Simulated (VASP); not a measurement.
# Cd3Te2 (I4/mmm) in VASP: a series of runs

Cd3Te2 is run at these levels: PBE; tasks: single point.

Everything below comes from runs of VASP 6.6.1. Logs are shortened: lines on timing, memory, paths and dates and some standing lists are left out, and cuts for length are marked.

### 1 The cell of the first run

Symmetry: I4/mmm, No. 139, tetragonal system. Conventional cell: a = 5.975 Å, b = 5.975 Å, c = 9.040 Å, α = 90.00°, β = 90.00°, γ = 90.00°. Cd (site symmetry -4m2) has 4 Te at 3.06 Å and 4 Cd at 3.75 Å within 4.0 Å. Within 3.8 Å of Cd (site symmetry 4/mmm) lie 2 Te at 2.90 Å and 8 Cd at 3.75 Å. Within 3.8 Å of Te (site symmetry 4mm) lie 5 Cd at 2.90 to 3.06 Å and 1 Te at 3.23 Å.

The cell was generated, and may not be a known phase.

### 2 Single point, PBE

The input, INCAR:

```
SYSTEM = Cd3Te2
PREC = Accurate
ENCUT = 500
EDIFF = 1E-6
ISMEAR = 0
SIGMA = 0.2
LREAL = .FALSE.
LASPH = .TRUE.
NELM = 120
ALGO = Normal
ISIF = 2
LWAVE = .FALSE.
LCHARG = .TRUE.
GGA = PE
LELF = .TRUE.
LVHAR = .TRUE.
NBANDS = 32
GGA_COMPAT = .FALSE.
```

The input, KPOINTS:

```
Automatic mesh
0
G
  4 4 4
  0 0 0
```

The input, POSCAR:

```
Cd3Te2
1.0
   -2.9875745892      2.9875745892      4.5197747819
    2.9875745892     -2.9875745892      4.5197747819
    2.9875745892      2.9875745892     -4.5197747819
Cd Te
3 2
Direct
    0.7500000000      0.2500000000      0.5000000000
    0.2500000000      0.7500000000      0.5000000000
    0.5000000000      0.5000000000      0.0000000000
    0.1788563391      0.1788563391      0.0000000000
    0.8211436609      0.8211436609      0.0000000000
```

Potentials or basis: VASP PAW PBE potentials, release 64 (Cd, Te).

Started as:

```console
$ cat potpaw_PBE.64/Cd/POTCAR potpaw_PBE.64/Te/POTCAR > POTCAR
$ mpirun -np 1 vasp_std > vasp.out
```

OUTCAR:

```text
SYSTEM = Cd3Te2
   PREC = Accurate
   ENCUT = 500
   EDIFF = 1E-6
   ISMEAR = 0
   LREAL = .FALSE.
   LASPH = .TRUE.
   NELM = 120
   ISIF = 2
   GGA = PE

 ion  position               nearest neighbor table
   1  0.750  0.250  0.500-   5 3.06   4 3.06   5 3.06   4 3.06   3 3.75   3 3.75   3 3.75   3 3.75

   2  0.250  0.750  0.500-   5 3.06   4 3.06   5 3.06   4 3.06   3 3.75   3 3.75   3 3.75   3 3.75

   3  0.500  0.500  0.000-   4 2.90   5 2.90   1 3.75   2 3.75   1 3.75   2 3.75   2 3.75   1 3.75
                             2 3.75   1 3.75
   4  0.179  0.179  0.000-   3 2.90   2 3.06   1 3.06   1 3.06   2 3.06   5 3.23
   5  0.821  0.821  0.000-   3 2.90   2 3.06   1 3.06   1 3.06   2 3.06   4 3.23

  LATTYP: Found a body centered tetragonal cell.
 ALAT       =     5.9751491784
 C/A-ratio  =     1.5128575528

  Lattice vectors:

 A1 = (  -2.9875745892,   2.9875745892,   4.5197747819)
 A2 = (   2.9875745892,  -2.9875745892,   4.5197747819)
 A3 = (   2.9875745892,   2.9875745892,  -4.5197747819)

Analysis of symmetry for initial positions (statically):
=====================================================================
 Subroutine PRICEL returns:
 Original cell was already a primitive cell.

 Routine SETGRP: Setting up the symmetry group for a
 body centered tetragonal supercell.

 Subroutine GETGRP returns: Found 16 space group operations
 (whereof 16 operations were pure point group operations)
 out of a pool of 16 trial point group operations.

The static configuration has the point symmetry D_4h.

Analysis of symmetry for dynamics (positions and initial velocities):
=====================================================================
 Subroutine PRICEL returns:
 Original cell was already a primitive cell.

 Routine SETGRP: Setting up the symmetry group for a
 body centered tetragonal supercell.

 Subroutine GETGRP returns: Found 16 space group operations
 (whereof 16 operations were pure point group operations)
 out of a pool of 16 trial point group operations.

The dynamic configuration has the point symmetry D_4h.

 Subroutine INISYM returns: Found 16 space group operations
 (whereof 16 operations are pure point group operations),
 and found     1 'primitive' translations

----------------------------------------------------------------------------------------

                                     Primitive cell

  volume of cell :     161.3668

  direct lattice vectors                    reciprocal lattice vectors
    -2.987574589  2.987574589  4.519774782     0.000000000  0.167359838  0.110624981
     2.987574589 -2.987574589  4.519774782     0.167359838  0.000000000  0.110624981
     2.987574589  2.987574589 -4.519774782     0.167359838  0.167359838  0.000000000

  length of vectors
     6.187048402  6.187048402  6.187048402     0.200617053  0.200617053  0.236682553

  position of ions in fractional coordinates (direct lattice)
     0.750000000  0.250000000  0.500000000
     0.250000000  0.750000000  0.500000000
     0.500000000  0.500000000  0.000000000
     0.178856339  0.178856339  0.000000000
     0.821143661  0.821143661  0.000000000

  ion indices of the primitive-cell ions
   primitive index   ion index
                 1           1
                 2           2
                 3           3
                 4           4
                 5           5

----------------------------------------------------------------------------------------

 KPOINTS: Automatic mesh

Automatic generation of k-mesh.
 Grid dimensions read from file:
 generate k-points for:    4    4    4

 Generating k-lattice:

  Cartesian coordinates                     Fractional coordinates (reciprocal lattice)
     0.000000000  0.041839960  0.027656245     0.250000000 -0.000000000  0.000000000
     0.041839960  0.000000000  0.027656245    -0.000000000  0.250000000  0.000000000
     0.041839960  0.041839960  0.000000000     0.000000000  0.000000000  0.250000000

  Length of vectors
     0.050154263  0.050154263  0.059170638

  Shift w.r.t. Gamma in fractional coordinates (k-lattice)
     0.000000000  0.000000000  0.000000000

 Subroutine IBZKPT returns following result:
 ===========================================

 Found     13 irreducible k-points:

 Following reciprocal coordinates:
            Coordinates               Weight
  0.000000  0.000000  0.000000      1.000000
  0.250000 -0.000000  0.000000      8.000000
  0.500000 -0.000000  0.000000      4.000000
  0.250000  0.250000  0.000000      8.000000
  0.500000  0.250000  0.000000     16.000000
 -0.250000  0.250000  0.000000      4.000000
  0.500000  0.500000  0.000000      2.000000
  0.250000  0.250000  0.250000      2.000000
 -0.250000  0.250000  0.250000      4.000000
  0.500000  0.500000  0.250000      4.000000
 -0.250000  0.500000  0.250000      8.000000
 -0.250000 -0.250000  0.250000      2.000000
  0.500000  0.500000  0.500000      1.000000
   k-points           NKPTS =     13   k-points in BZ     NKDIM =     13   number of bands    NBANDS=     32
   number of dos      NEDOS =    301   number of ions     NIONS =      5
   total plane-waves  NPLWV = 110592
   dimension x,y,z NGX =    48 NGY =   48 NGZ =   48
   dimension x,y,z NGXF=    96 NGYF=   96 NGZF=   96
   ions per type =               3   2
   NGX,Y,Z   is equivalent  to a cutoff of  12.90, 12.90, 12.90 a.u.
   NGXF,Y,Z  is equivalent  to a cutoff of  25.80, 25.80, 25.80 a.u.
 SYSTEM =  Cd3Te2
   PREC   = accura    normal or accurate (medium, high low for compatibility)
   ISTART =      0    job   : 0-new  1-cont  2-samecut
   ICHARG =      2    charge: 1-file 2-atom 10-const
   ISPIN  =      1    spin polarized calculation?
   LNONCOLLINEAR =      F non collinear calculations
   LSORBIT =      F    spin-orbit coupling
   LASPH  =      T    aspherical Exc in radial PAW
   ENCUT  =  500.0 eV  36.75 Ry    6.06 a.u.  11.28 11.28 11.28*2*pi/ulx,y,z
   NELM   =    120;   NELMIN=  2; NELMDL= -5     # of ELM steps
   EDIFF  = 0.1E-05   stopping-criterion for ELM
   LREAL  =      F    real-space projection
   EDIFFG = 0.1E-04   stopping-criterion for IOM
   NSW    =      0    number of steps for IOM
   IBRION =     -1    ionic relax: 0-MD 1-quasi-New 2-CG
   NFREE  =      0    steps in history (QN), initial steepest desc. (CG)
   ISIF   =      2    stress and relaxation
   ISYM   =      2    0-nonsym 1-usesym 2-fastsym
   POTIM  = 0.5000    time-step for ionic-motion
   TEBEG  =    0.0;   TEEND  =   0.0 temperature during run
   PSTRESS=    0.0 pullay stress
   NELECT =      48.0000    total number of electrons
   NUPDOWN=      -1.0000    fix difference up-down
   EMIN   =  10.00;   EMAX   =-10.00  energy-range for DOS
   EFERMI =   0.00;   METHOD = LEGACY
   ISMEAR =     0;   SIGMA  =   0.20  broadening in eV -4-tet -1-fermi 0-gaus
   EFERMI_NEDOS =   21; number of points for ismear=-14 and -15
   IALGO  =     38    algorithm
   IMIX   =      4    mixing-type and parameters
     AMIX     =   0.40;   BMIX     =  1.00
     AMIX_MAG =   1.60;   BMIX_MAG =  1.00
  volume/ion in A,a.u.               =      32.27       217.79
  Fermi-wavevector in a.u.,A,eV,Ry     =   1.092825  2.065139 16.248971  1.194266
  Thomas-Fermi vector in A             =   2.229098
   LORBIT       =      0    0 simple, 1 ext, 2 COOP (PROOUT), +10 PAW based schemes
   GGA     = PE    functional components
   LHFCALC =     F    Hartree Fock is set to
   AEXX    =    0.0000 exact exchange contribution
   IVDW    =     0    specifies the selected vdW correction
   LEPSILON=     F    determine dielectric tensor
   LRPA    =     F    only Hartree local field effects (RPA)
 non-spin polarized calculation
 Gauss-broadening in eV      SIGMA  =   0.20
  energy-cutoff  :      500.00
  volume of cell :      161.37
 maximum number of plane-waves:      4132
 NGX is ok and might be reduce to    48

 number of electron      47.9999996 magnetization

 Free energy of the ion-electron system (eV)
  ---------------------------------------------------
  ext. energy  EPLUGINS =         0.00000000
  ---------------------------------------------------
  free energy    TOTEN  =        -8.53685466 eV

  energy without entropy =       -8.47980643  energy(sigma->0) =       -8.50833055

 E-fermi :   3.1486     XC(G=0):  -9.0322

 val. band max:        3.1379212150   @ k =   0.5000   0.5000   0.5000
 cond. band min:       3.1821654583   @ k =   0.5000   0.2500   0.0000
 fundamental gap:      0.0442442433
 Fermi energy:         3.1486338227

 k-point     1 :       0.0000    0.0000    0.0000
  band No.  band energies     occupation
      1      -9.1216      2.00000
      2      -7.9732      2.00000
      3      -5.7911      2.00000
      4      -5.7471      2.00000
      5      -5.7471      2.00000
      6      -5.7204      2.00000
[... 24 lines left out ...]
     31       8.3918      0.00000
     32      10.4754      0.00000

 k-point     2 :       0.2500   -0.0000    0.0000
  band No.  band energies     occupation
      1      -8.9543      2.00000
      2      -8.0638      2.00000
      3      -5.7637      2.00000
      4      -5.7549      2.00000
      5      -5.7472      2.00000
      6      -5.7174      2.00000
[... 24 lines left out ...]
     31       8.3288      0.00000
     32       8.6630      0.00000

 k-point     3 :       0.5000   -0.0000    0.0000
  band No.  band energies     occupation
      1      -8.7008      2.00000
      2      -8.2406      2.00000
      3      -5.8092      2.00000
      4      -5.7623      2.00000
      5      -5.7354      2.00000
      6      -5.6965      2.00000
[... 24 lines left out ...]
     31       7.5221      0.00000
     32       7.9681      0.00000

 k-point     4 :       0.2500    0.2500    0.0000
  band No.  band energies     occupation
      1      -8.7258      2.00000
      2      -8.2139      2.00000
      3      -5.7793      2.00000
      4      -5.7630      2.00000
      5      -5.7264      2.00000
      6      -5.6999      2.00000
[... 269 lines left out ...]
     31       8.6869      0.00000
     32       8.8777      0.00000

 k-point    12 :      -0.2500   -0.2500    0.2500
  band No.  band energies     occupation
      1      -8.8829      2.00000
      2      -8.2838      2.00000
      3      -5.7584      2.00000
      4      -5.7584      2.00000
      5      -5.7171      2.00000
      6      -5.6987      2.00000
[... 24 lines left out ...]
     31       7.7699      0.00000
     32       8.5965      0.00000

 k-point    13 :       0.5000    0.5000    0.5000
  band No.  band energies     occupation
      1      -8.7123      2.00000
      2      -8.3860      2.00000
      3      -5.7661      2.00000
      4      -5.7661      2.00000
      5      -5.7425      2.00000
      6      -5.7159      2.00000
[... 24 lines left out ...]
     31       8.3644      0.00000
     32       8.8312      0.00000

------------------------ aborting loop because EDIFF is reached ----------------------------------------

  FORCE on cell =-STRESS in cart. coord.  units (eV):
  Direction    XX          YY          ZZ          XY          YZ          ZX
  --------------------------------------------------------------------------------------
  -------------------------------------------------------------------------------------
  Total        0.0174284      0.0174284      0.3130695      0.0000000     -0.0000000      0.0000000
  in kB        0.1730431      0.1730431      3.1084012      0.0000000     -0.0000000      0.0000000
  external PRESSURE =       1.1514958 kB  Pullay stress =       0.0000000 kB

 VOLUME and BASIS-vectors are now :
 -----------------------------------------------------------------------------
  energy-cutoff  :      500.00
  volume of cell :      161.37
      direct lattice vectors                 reciprocal lattice vectors
    -2.987574589  2.987574589  4.519774782     0.000000000  0.167359838  0.110624981
     2.987574589 -2.987574589  4.519774782     0.167359838  0.000000000  0.110624981
     2.987574589  2.987574589 -4.519774782     0.167359838  0.167359838  0.000000000

 POSITION                                       TOTAL-FORCE (eV/Angst)
 -----------------------------------------------------------------------------------
     -0.00000      2.98757      2.25989         0.000000      0.000000     -0.000000
      2.98757     -0.00000      2.25989         0.000000      0.000000     -0.000000
      0.00000      0.00000      4.51977         0.000000      0.000000     -0.000000
      0.00000      0.00000      1.61678        -0.000000     -0.000000      0.049768
      0.00000      0.00000      7.42277         0.000000      0.000000     -0.049768
 -----------------------------------------------------------------------------------
    total drift:                                0.000000     -0.000000      0.000000

  FREE ENERGIE OF THE ION-ELECTRON SYSTEM (eV)
  ---------------------------------------------------
  free  energy   TOTEN  =        -8.5368546616 eV

  energy  without entropy=       -8.4798064334  energy(sigma->0) =       -8.50833055
```

It took 1.8 min on 1 thread of Intel Xeon (Emerald Rapids), shared host; peak memory 0.33 GiB.

What came out:

```
Free energy            : -8.5369 eV
Pressure               : 0.1 GPa
Largest force          : 0.050 eV/Å
Band gap on the k mesh : zero (bands 24 and 25 overlap by 2.59 eV)
```

Forces on the atoms (eV/Å):
```
Cd   0.000  0.000  0.000
Cd   0.000  0.000  0.000
Cd   0.000  0.000  0.000
Te   0.000  0.000  0.050
Te   0.000  0.000 -0.050
```

Caveat: spin-orbit coupling is left out, which moves the levels of the heavy elements.

### 3 Single point, PBE

This run uses another cell than the first one, of 30.24 Å³/atom.

The input, INCAR:

```
PREC = Accurate ; ENCUT = 500
EDIFF = 1E-6 ; ISMEAR = 0
SIGMA = 0.2 ; LREAL = False
LASPH = True ; NELM = 120
ALGO = Normal ; ISIF = 2
LWAVE = False ; LCHARG = False
GGA = PE ; NBANDS = 32
GGA_COMPAT = False
```

The input, KPOINTS:

```
regular mesh
0
Gamma
  4 4 4
```

The input, POSCAR:

```
Cd3Te2
1.0
   -2.9131563259      2.9131563259      4.4538591640
    2.9131563259     -2.9131563259      4.4538591640
    2.9131563259      2.9131563259     -4.4538591640
Cd Te
3 2
Direct
    0.5000000000      0.0000000000      0.5000000000
    0.0000000000      0.5000000000      0.5000000000
    0.0000000000      0.0000000000      0.0000000000
    0.6847747900      0.6847747900      0.0000000000
    0.3152252100      0.3152252100      0.0000000000
```

Potentials or basis: VASP PAW PBE potentials, release 64 (Cd, Te).

Started as:

```console
$ cat potpaw_PBE.64/Cd/POTCAR potpaw_PBE.64/Te/POTCAR > POTCAR
$ mpirun -np 1 vasp_std > vasp.out
```

It took 54 s on 1 thread of Intel Xeon 8481C, shared host; peak memory 0.33 GiB.

The run converged. Its results:

| Quantity | Value |
| --- | --- |
| Free energy | -8.0172 eV |
| Pressure | 0.0 GPa |
| Largest force | 0.029 eV/Å |
| Band gap on the k mesh | zero (bands 24 and 25 overlap by 1.27 eV) |

Forces on the atoms (eV/Å):
```
Cd   0.000  0.000  0.000
Cd   0.000  0.000  0.000
Cd   0.000  0.000  0.000
Te   0.000  0.000  0.029
Te   0.000  0.000 -0.029
```

Stress tensor (GPa, compression positive):
```
 0.03  0.00  0.00
 0.00  0.03  0.00
 0.00  0.00 -0.16
```

Levels at points of the mesh, in eV from the Fermi level:
| k point | band 21 | band 22 | band 23 | band 24 | band 25 | band 26 | band 27 | band 28 |
| --- | --- | --- | --- | --- | --- | --- | --- | --- |
| (0.00, 0.00, 0.00) | -1.77 | -1.61 | -1.55 | -1.55 | -0.59 | 0.26 | 0.26 | 1.81 |
| (0.50, 0.00, 0.00) | -2.26 | -1.98 | -1.46 | -0.37 | 1.29 | 1.44 | 2.89 | 3.36 |
| (0.50, 0.50, 0.00) | -2.67 | -0.87 | -0.53 | -0.11 | 0.24 | 1.45 | 4.09 | 4.78 |
| (0.50, 0.50, 0.50) | -1.54 | -0.71 | -0.03 | -0.03 | 0.29 | 2.13 | 2.13 | 2.34 |

Caveat: spin-orbit coupling is left out, which moves the levels of the heavy elements.

The gap in the log of VASP goes by the Fermi energy; the results here count the filled bands.